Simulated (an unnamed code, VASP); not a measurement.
# TaMnB4 in VASP and in the unnamed code

```
Ta Mn B
1.0
     3.05183    0.00000    0.00000
    -1.52591    2.64296    0.00000
     0.00000    0.00000    6.28163
Ta Mn B
1 1 4
Direct
  0.00000 0.00000 0.50000
  0.00000 0.00000 0.00000
  0.33333 0.66667 0.76586
  0.33333 0.66667 0.23414
  0.66667 0.33333 0.76586
  0.66667 0.33333 0.23414
```

Alike in both runs: functional PBE; k mesh 12 × 12 × 6; occupations gaussian, width 0.2 eV; collinear spin.

The unnamed code relaxed the structure, and its values are those at the end. VASP's run is a single point on that final structure, the one shown.

|  | VASP | unnamed code |
| --- | --- | --- |
| version | VASP 6.6.1 | unnamed code |
| potentials or method | VASP PAW PBE potentials, release 64 (Ta_pv, Mn_pv, B) | scalar-relativistic, plane waves, PAW |
| plane-wave cutoff (eV) | 500 | 420 |
| valence electrons in the cell | 36 | 40 |

The unnamed code gave:

* gap on the k mesh at the Fermi level (eV): none
* pressure (GPa): 0.0
* rms of the force components (eV/Å): 0.000
* net moment per atom (μB): 0.36
* size of the moment on the site where the two differ most (μB): 2.13

Problem. Estimate VASP's values.

Solution. gap on the k mesh at the Fermi level (eV): none; pressure (GPa): 0.4; rms of the force components (eV/Å): 0.005; net moment per atom (μB): 0.36; size of the moment on the site where the two differ most (μB): 2.23.

Site moments also hang on the region over which each program counts them. A gap of «none» marks a metal or a gap that the smearing closes. The functional is the same, so the differences come from potentials, cutoffs and numerics. VASP's potentials hold 36 valence electrons a cell and the unnamed code's 40, so a difference there can come from the potentials and not from the codes.

Spin-orbit coupling is off throughout.

Time and hardware:

- unnamed code: 74 s of wall time on 1 thread of an Intel Xeon 6975P-C (Granite Rapids), started by `dft run input.yaml --threads 1 --pin off --max-ram 2560MiB --backend cpu --events-out ev --progress --plain --runs-dir out`.

Each time is that of a single run on a host shared with other jobs, which can slow it. The unnamed code's time covers its whole relaxation, of 6 steps. The unnamed code was a development build.
